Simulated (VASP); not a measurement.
Write the native input for VASP 6.6.1 that does the following.

| Item | Value |
| --- | --- |
| Task | single point |
| Functional | revPBE |
| Potentials or basis | VASP PAW PBE potentials, release 64 (Ir, Sn_d, P) |
| Cutoff | 500 eV |
| k mesh | 5 × 5 × 3 |
| Occupations | fermi-dirac, width 0.1 eV |
| Spin | no spin polarisation |
| Dipole correction | no |
| Further INCAR settings | ALGO = Normal; EDIFF = 1e-06; NBANDS = 37 |

The structure of SnPIr lies in POSCAR:

```
SnPIr
1.0
    3.6986030000      0.0000000000      0.0000000000
    0.0000000000      3.6986030000      0.0000000000
    0.0000000000      0.0000000000      7.5866250000
Ir Sn P
2 2 2
Direct
    0.2500000000      0.2500000000      0.6736200000
    0.7500000000      0.7500000000      0.3263800000
    0.2500000000      0.2500000000      0.0516000000
    0.7500000000      0.7500000000      0.9484000000
    0.2500000000      0.2500000000      0.3395000000
    0.7500000000      0.7500000000      0.6605000000
```

One way to write it, as run:

INCAR

```
SYSTEM = SnPIr
PREC = Accurate
ENCUT = 500
EDIFF = 1E-6
ISMEAR = -1
SIGMA = 0.1
LREAL = .False.
LASPH = .True.
NELM = 120
ALGO = Normal
ISIF = 2
LWAVE = .False.
LCHARG = .False.
GGA = RE
NBANDS = 37
GGA_COMPAT = .False.
```

KPOINTS

```
regular mesh
0
Gamma
  5 5 3
  0 0 0
```

Potentials or basis: VASP PAW PBE potentials, release 64 (Ir, Sn_d, P).

Command:

```console
$ cat potpaw_PBE.64/Ir/POTCAR potpaw_PBE.64/Sn_d/POTCAR potpaw_PBE.64/P/POTCAR > POTCAR
$ mpirun -np 1 vasp_std > vasp.out
```

It gave:

The pressure is 17.4 GPa. The largest force is 6.498 eV/Å and the band gap on the k mesh is zero (bands 28 and 29 overlap by 1.60 eV).

Caveat: the stress differs along the axes, from 7 to 39 GPa; the PAW data sets were made with another functional, which shifts forces and pressure a little; spin-orbit coupling is left out, which moves the levels of the heavy elements.

Run time: 59 s on 1 thread of Intel Xeon 8481C, on a shared host, peak memory 0.22 GiB.
